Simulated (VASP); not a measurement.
# TiTe2 in VASP: settings compared

TiTe2 is run at these levels: PBE, r2SCAN; tasks: single point.

Everything below comes from runs of VASP 6.6.1. Logs are shortened: lines on timing, memory, paths and dates and some standing lists are left out, and cuts for length are marked.

**1. The cell of the first run**

The cell holds a slab with vacuum, 3 atoms: a = 3.788 Å, b = 3.788 Å, c = 31.035 Å, α = 90.00°, β = 90.00°, γ = 120.00°.

**2. Single point, PBE**

INCAR

```
PREC = Accurate ; ENCUT = 520
EDIFF = 1E-6 ; ISMEAR = -1
SIGMA = 0.02 ; LREAL = False
LASPH = True ; NELM = 100
ALGO = Normal ; ISIF = 2
LWAVE = False ; LCHARG = True
LDIPOL = True ; IDIPOL = 3
DIPOL = 0.5 0.5 0.290 ; GGA = PE
LELF = True ; LVHAR = True
LVACPOTAV = True ; NBANDS = 19
```

KPOINTS

```
regular mesh
0
Gamma
  12 12 1
```

POSCAR

```
TiTe2
1.0
    3.7880872521      0.0000000000      0.0000000000
   -1.8940436261      3.2805797921      0.0000000000
    0.0000000000      0.0000000000     31.0348229728
Ti Te
1 2
Direct
    0.0000000000      0.0000000000      0.2899968209
    0.3333333333      0.6666666667      0.3450342379
    0.6666666667      0.3333333333      0.2349594039
```

Potentials or basis: VASP PAW PBE potentials, release 64 (Ti_sv, Te).

Launch:

```
$ cat potpaw_PBE.64/Ti_sv/POTCAR potpaw_PBE.64/Te/POTCAR > POTCAR
$ mpirun -np 1 vasp_std > vasp.out
```

OUTCAR:

```text
PREC = Accurate
   ENCUT = 520
   EDIFF = 1E-6
   ISMEAR = -1
   LREAL = False
   LASPH = True
   NELM = 100
   ISIF = 2
   GGA = PE

 ion  position               nearest neighbor table
   1  0.000  0.000  0.290-   2 2.78   3 2.78   3 2.78   2 2.78   3 2.78   2 2.78
   2  0.333  0.667  0.345-   1 2.78   1 2.78   1 2.78
   3  0.667  0.333  0.235-   1 2.78   1 2.78   1 2.78

  LATTYP: Found a hexagonal cell.
 ALAT       =     3.7880872521
 C/A-ratio  =     8.1927423809

  Lattice vectors:

 A1 = (   3.7880872521,   0.0000000000,   0.0000000000)
 A2 = (  -1.8940436261,   3.2805797921,   0.0000000000)
 A3 = (   0.0000000000,   0.0000000000,  31.0348229728)

Analysis of symmetry for initial positions (statically):
=====================================================================
 Subroutine PRICEL returns:
 Original cell was already a primitive cell.

 Routine SETGRP: Setting up the symmetry group for a
 hexagonal supercell.

 Subroutine GETGRP returns: Found 12 space group operations
 (whereof  6 operations were pure point group operations)
 out of a pool of 24 trial point group operations.

The static configuration has the point symmetry C_3v.
 The point group associated with its full space group is D_3d.

Analysis of symmetry for dynamics (positions and initial velocities):
=====================================================================
 Subroutine PRICEL returns:
 Original cell was already a primitive cell.

 Routine SETGRP: Setting up the symmetry group for a
 hexagonal supercell.

 Subroutine GETGRP returns: Found 12 space group operations
 (whereof  6 operations were pure point group operations)
 out of a pool of 24 trial point group operations.

The dynamic configuration has the point symmetry C_3v.
 The point group associated with its full space group is D_3d.

 Subroutine INISYM returns: Found 12 space group operations
 (whereof  6 operations are pure point group operations),
 and found     1 'primitive' translations

----------------------------------------------------------------------------------------

                                     Primitive cell

  volume of cell :     385.6735

  direct lattice vectors                    reciprocal lattice vectors
     3.788087252  0.000000000  0.000000000     0.263985472  0.152412083  0.000000000
    -1.894043626  3.280579792  0.000000000     0.000000000  0.304824166  0.000000000
     0.000000000  0.000000000 31.034822973     0.000000000  0.000000000  0.032221869

  length of vectors
     3.788087252  3.788087252 31.034822973     0.304824166  0.304824166  0.032221869

  position of ions in fractional coordinates (direct lattice)
     0.000000000  0.000000000  0.289996821
     0.333333333  0.666666667  0.345034238
     0.666666667  0.333333333  0.234959404

  ion indices of the primitive-cell ions
   primitive index   ion index
                 1           1
                 2           2
                 3           3

----------------------------------------------------------------------------------------

 KPOINTS: regular mesh

Automatic generation of k-mesh.
 Grid dimensions read from file:
 generate k-points for:   12   12    1

 Generating k-lattice:

  Cartesian coordinates                     Fractional coordinates (reciprocal lattice)
     0.021998789  0.012701007  0.000000000     0.083333333  0.000000000  0.000000000
     0.000000000  0.025402014  0.000000000     0.000000000  0.083333333  0.000000000
     0.000000000  0.000000000  0.032221869     0.000000000  0.000000000  1.000000000

  Length of vectors
     0.025402014  0.025402014  0.032221869

  Shift w.r.t. Gamma in fractional coordinates (k-lattice)
     0.000000000  0.000000000  0.000000000

 Subroutine IBZKPT returns following result:
 ===========================================

 Found     19 irreducible k-points:

 Following reciprocal coordinates:
            Coordinates               Weight
  0.000000  0.000000  0.000000      1.000000
  0.083333 -0.000000  0.000000      6.000000
  0.166667 -0.000000  0.000000      6.000000
  0.250000 -0.000000  0.000000      6.000000
  0.333333  0.000000  0.000000      6.000000
  0.416667  0.000000  0.000000      6.000000
[... 11 lines left out ...]
  0.333333  0.250000  0.000000     12.000000
  0.333333  0.333333  0.000000      2.000000
   k-points           NKPTS =     19   k-points in BZ     NKDIM =     19   number of bands    NBANDS=     19
   number of dos      NEDOS =    301   number of ions     NIONS =      3
   total plane-waves  NPLWV = 188160
   dimension x,y,z NGX =    28 NGY =   28 NGZ =  240
   dimension x,y,z NGXF=    56 NGYF=   56 NGZF=  480
   ions per type =               1   2
   NGX,Y,Z   is equivalent  to a cutoff of  12.29, 12.29, 12.86 a.u.
   NGXF,Y,Z  is equivalent  to a cutoff of  24.58, 24.58, 25.71 a.u.
 SYSTEM =  unknown system
   PREC   = accura    normal or accurate (medium, high low for compatibility)
   ISTART =      0    job   : 0-new  1-cont  2-samecut
   ICHARG =      2    charge: 1-file 2-atom 10-const
   ISPIN  =      1    spin polarized calculation?
   LNONCOLLINEAR =      F non collinear calculations
   LSORBIT =      F    spin-orbit coupling
   LASPH  =      T    aspherical Exc in radial PAW
   ENCUT  =  520.0 eV  38.22 Ry    6.18 a.u.   7.04  7.04 57.70*2*pi/ulx,y,z
   NELM   =    100;   NELMIN=  2; NELMDL= -5     # of ELM steps
   EDIFF  = 0.1E-05   stopping-criterion for ELM
   LREAL  =      F    real-space projection
   EDIFFG = 0.1E-04   stopping-criterion for IOM
   NSW    =      0    number of steps for IOM
   IBRION =     -1    ionic relax: 0-MD 1-quasi-New 2-CG
   NFREE  =      0    steps in history (QN), initial steepest desc. (CG)
   ISIF   =      2    stress and relaxation
   ISYM   =      2    0-nonsym 1-usesym 2-fastsym
   POTIM  = 0.5000    time-step for ionic-motion
   TEBEG  =    0.0;   TEEND  =   0.0 temperature during run
   PSTRESS=    0.0 pullay stress
   NELECT =      24.0000    total number of electrons
   NUPDOWN=      -1.0000    fix difference up-down
   EMIN   =  10.00;   EMAX   =-10.00  energy-range for DOS
   EFERMI =   0.00;   METHOD = LEGACY
   ISMEAR =    -1;   SIGMA  =   0.02  broadening in eV -4-tet -1-fermi 0-gaus
   EFERMI_NEDOS =   21; number of points for ismear=-14 and -15
   IALGO  =     38    algorithm
   IMIX   =      4    mixing-type and parameters
     AMIX     =   0.40;   BMIX     =  1.00
     AMIX_MAG =   1.60;   BMIX_MAG =  1.00
  volume/ion in A,a.u.               =     128.56       867.55
  Fermi-wavevector in a.u.,A,eV,Ry     =   0.648742  1.225944  5.726231  0.420866
  Thomas-Fermi vector in A             =   1.717473
   LORBIT       =      0    0 simple, 1 ext, 2 COOP (PROOUT), +10 PAW based schemes
   GGA     = PE    functional components
   LHFCALC =     F    Hartree Fock is set to
   AEXX    =    0.0000 exact exchange contribution
   IVDW    =     0    specifies the selected vdW correction
   LEPSILON=     F    determine dielectric tensor
   LRPA    =     F    only Hartree local field effects (RPA)
 non-spin polarized calculation
  energy-cutoff  :      520.00
  volume of cell :      385.67
 maximum number of plane-waves:     10435
   NGX = 15   NGY = 15   NGZ =115

 dipolmoment           0.000000      0.000000     -0.000005 electrons x Angstroem

 number of electron      23.9999996 magnetization

 dipolmoment           0.000000      0.000000      0.000002 electrons x Angstroem

 Free energy of the ion-electron system (eV)
  ---------------------------------------------------
  ext. energy  EPLUGINS =         0.00000000
  ---------------------------------------------------
  free energy    TOTEN  =       -16.18141667 eV

  energy without entropy =      -16.17982521  energy(sigma->0) =      -16.18062094

 E-fermi :  -2.4940     XC(G=0):  -2.4566

 val. band max:       -2.5243051065   @ k =   0.4167   0.0000   0.0000
 cond. band min:      -2.4414498283   @ k =   0.3333   0.0000   0.0000
 fundamental gap:      0.0828552782
 Fermi energy:        -2.4939524335

 k-point     1 :       0.0000    0.0000    0.0000
  band No.  band energies     occupation
      1     -60.0149      2.00000
      2     -36.2627      2.00000
      3     -36.2627      2.00000
      4     -36.2282      2.00000
      5     -14.4308      2.00000
      6     -13.5503      2.00000
[... 11 lines left out ...]
     18       1.7273      0.00000
     19       2.0659      0.00000

 k-point     2 :       0.0833   -0.0000    0.0000
  band No.  band energies     occupation
      1     -60.0148      2.00000
      2     -36.2654      2.00000
      3     -36.2633      2.00000
      4     -36.2276      2.00000
      5     -14.3566      2.00000
      6     -13.5040      2.00000
[... 11 lines left out ...]
     18       1.8704      0.00000
     19       2.1625      0.00000

 k-point     3 :       0.1667   -0.0000    0.0000
  band No.  band energies     occupation
      1     -60.0142      2.00000
      2     -36.2727      2.00000
      3     -36.2650      2.00000
      4     -36.2260      2.00000
      5     -14.1414      2.00000
      6     -13.3724      2.00000
[... 11 lines left out ...]
     18       2.1905      0.00000
     19       2.4389      0.00000

 k-point     4 :       0.2500   -0.0000    0.0000
  band No.  band energies     occupation
      1     -60.0135      2.00000
      2     -36.2826      2.00000
      3     -36.2673      2.00000
      4     -36.2237      2.00000
      5     -13.8110      2.00000
      6     -13.1796      2.00000
[... 11 lines left out ...]
     18       2.5712      0.00000
     19       2.8105      0.00000

 k-point     5 :       0.3333    0.0000    0.0000
  band No.  band energies     occupation
      1     -60.0128      2.00000
      2     -36.2925      2.00000
      3     -36.2696      2.00000
      4     -36.2214      2.00000
      5     -13.4180      2.00000
      6     -12.9727      2.00000
[... 11 lines left out ...]
     18       2.3383      0.00000
     19       3.1653      0.00000

 k-point     6 :       0.4167    0.0000    0.0000
  band No.  band energies     occupation
      1     -60.0123      2.00000
      2     -36.2997      2.00000
      3     -36.2712      2.00000
      4     -36.2197      2.00000
      5     -13.0548      2.00000
      6     -12.8267      2.00000
[... 11 lines left out ...]
     18       2.0205      0.00000
     19       2.7712      0.00000

 k-point     7 :       0.5000   -0.0000    0.0000
  band No.  band energies     occupation
      1     -60.0121      2.00000
      2     -36.3023      2.00000
      3     -36.2718      2.00000
      4     -36.2191      2.00000
      5     -12.8529      2.00000
      6     -12.8218      2.00000
[... 11 lines left out ...]
     18       2.1207      0.00000
     19       2.4654      0.00000

 k-point     8 :       0.0833    0.0833    0.0000
  band No.  band energies     occupation
      1     -60.0144      2.00000
      2     -36.2702      2.00000
      3     -36.2646      2.00000
      4     -36.2265      2.00000
      5     -14.2118      2.00000
      6     -13.4149      2.00000
[... 146 lines left out ...]
 k-point    15 :       0.3333    0.1667    0.0000
  band No.  band energies     occupation
      1     -60.0121      2.00000
      2     -36.2972      2.00000
      3     -36.2770      2.00000
      4     -36.2191      2.00000
      5     -12.9429      2.00000
      6     -12.7591      2.00000
[... 11 lines left out ...]
     18       2.6087      0.00000
     19       3.3803      0.00000

 k-point    16 :       0.4167    0.1667    0.0000
  band No.  band energies     occupation
      1     -60.0120      2.00000
      2     -36.2989      2.00000
      3     -36.2781      2.00000
      4     -36.2186      2.00000
      5     -12.7607      2.00000
      6     -12.7582      2.00000
[... 11 lines left out ...]
     18       2.6406      0.00000
     19       3.1120      0.00000

 k-point    17 :       0.2500    0.2500    0.0000
  band No.  band energies     occupation
      1     -60.0121      2.00000
      2     -36.2947      2.00000
      3     -36.2795      2.00000
      4     -36.2191      2.00000
      5     -12.9610      2.00000
      6     -12.7500      2.00000
[... 11 lines left out ...]
     18       3.0653      0.00000
     19       3.0788      0.00000

 k-point    18 :       0.3333    0.2500    0.0000
  band No.  band energies     occupation
      1     -60.0119      2.00000
      2     -36.2950      2.00000
      3     -36.2836      2.00000
      4     -36.2183      2.00000
      5     -12.7459      2.00000
      6     -12.6812      2.00000
[... 11 lines left out ...]
     18       2.7652      0.00000
     19       3.4040      0.00000

 k-point    19 :       0.3333    0.3333    0.0000
  band No.  band energies     occupation
      1     -60.0118      2.00000
      2     -36.2901      2.00000
      3     -36.2901      2.00000
      4     -36.2180      2.00000
      5     -12.6615      2.00000
      6     -12.6615      2.00000
[... 11 lines left out ...]
     18       2.6872      0.00000
     19       3.7878      0.00000

------------------------ aborting loop because EDIFF is reached ----------------------------------------

  FORCE on cell =-STRESS in cart. coord.  units (eV):
  Direction    XX          YY          ZZ          XY          YZ          ZX
  --------------------------------------------------------------------------------------
  -------------------------------------------------------------------------------------
  Total       -0.1040370     -0.1040370      0.5620188      0.0000000      0.0000000     -0.0000000
  in kB       -0.4321937     -0.4321937      2.3347562      0.0000000      0.0000000     -0.0000000
  external PRESSURE =       0.4901229 kB  Pullay stress =       0.0000000 kB

 VOLUME and BASIS-vectors are now :
 -----------------------------------------------------------------------------
  energy-cutoff  :      520.00
  volume of cell :      385.67
      direct lattice vectors                 reciprocal lattice vectors
     3.788087252  0.000000000  0.000000000     0.263985472  0.152412083  0.000000000
    -1.894043626  3.280579792  0.000000000     0.000000000  0.304824166  0.000000000
     0.000000000  0.000000000 31.034822973     0.000000000  0.000000000  0.032221869

 POSITION                                       TOTAL-FORCE (eV/Angst)
 -----------------------------------------------------------------------------------
      0.00000      0.00000      9.00000         0.000000      0.000000     -0.000000
     -0.00000      2.18705     10.70808         0.000000      0.000000      0.167403
      1.89404      1.09353      7.29192        -0.000000      0.000000     -0.167403
 -----------------------------------------------------------------------------------
    total drift:                               -0.000000     -0.000000      0.000101

  FREE ENERGIE OF THE ION-ELECTRON SYSTEM (eV)
  ---------------------------------------------------
  free  energy   TOTEN  =       -16.1814166710 eV

  energy  without entropy=      -16.1798252142  energy(sigma->0) =      -16.18062094

 vacuum level on the upper side and lower side of the slab         2.423         2.423
```

Wall time 1.9 min (1 thread of Intel Xeon 6975P-C (Granite Rapids), shared host); peak memory 0.51 GiB.

Results:

```
Free energy            : -16.1814 eV
Largest force          : 0.167 eV/Å
Band gap on the k mesh : zero (band 12 reaches -2.09 eV, above the bottom of band 13 at -2.55 eV)
```

Forces on the atoms (eV/Å):
```
Ti   0.000  0.000  0.000
Te   0.000  0.000  0.167
Te   0.000  0.000 -0.167
```

Caveat: spin-orbit coupling is left out, which moves the levels of the heavy elements.

**3. Single point, r2SCAN**

POSCAR is that of step 2.

INCAR.step1

```
SYSTEM = TiTe2
ALGO = Normal ; DIPOL = 0.5 0.5 0.290
EDIFF = 1E-4 ; ENCUT = 520
GGA = PE ; IDIPOL = 3
ISMEAR = -1 ; LASPH = .True.
LCHARG = .False. ; LDIPOL = .True.
LREAL = .False. ; LWAVE = .True.
NBANDS = 19 ; NELM = 60
PREC = Accurate ; SIGMA = 0.02
```

INCAR.step2

```
SYSTEM = TiTe2
ALGO = Normal ; DIPOL = 0.5 0.5 0.290
EDIFF = 1E-7 ; ENCUT = 520
IDIPOL = 3 ; ISIF = 2
ISMEAR = -1 ; ISTART = 1
LASPH = .True. ; LCHARG = .False.
LDIPOL = .True. ; LMIXTAU = .True.
LREAL = .False. ; LWAVE = .False.
METAGGA = R2SCAN ; NBANDS = 19
NELM = 60 ; PREC = Accurate
SIGMA = 0.02
```

KPOINTS

```
k-points
0
Gamma
  12 12 1
  0 0 0
```

Potentials or basis: VASP PAW PBE potentials, release 64 (Ti_sv, Te).

Launch:

```
$ cat potpaw_PBE.64/Ti_sv/POTCAR potpaw_PBE.64/Te/POTCAR > POTCAR
$ cp INCAR.step1 INCAR
$ mpirun -np 1 vasp_std > vasp.out
$ cp INCAR.step2 INCAR
$ mpirun -np 1 vasp_std > vasp.out
```

Wall time 8.2 min (1 thread of Intel Xeon 6975P-C (Granite Rapids), shared host); peak memory 0.56 GiB.

It converged, with:

| Property | Result |
| --- | --- |
| Free energy | -66.2085 eV |
| Largest force | 0.020 eV/Å |
| Band gap on the k mesh | zero (band 12 reaches -2.15 eV, above the bottom of band 13 at -2.58 eV) |

Forces on the atoms (eV/Å):
```
Ti   0.000  0.000  0.000
Te   0.000  0.000  0.020
Te   0.000  0.000 -0.020
```

Levels at points of the mesh, in eV from the Fermi level:
| k point | band 9 | band 10 | band 11 | band 12 | band 13 | band 14 | band 15 | band 16 |
| --- | --- | --- | --- | --- | --- | --- | --- | --- |
| (0.00, 0.00, 0.00) | -1.88 | -1.51 | 0.37 | 0.37 | 0.66 | 0.90 | 0.90 | 3.36 |
| (0.50, 0.00, 0.00) | -2.52 | -2.11 | -1.98 | -0.98 | -0.06 | 1.16 | 1.55 | 3.01 |

Caveat: the PAW data sets were made with another functional, which shifts forces and pressure a little; spin-orbit coupling is left out, which moves the levels of the heavy elements.
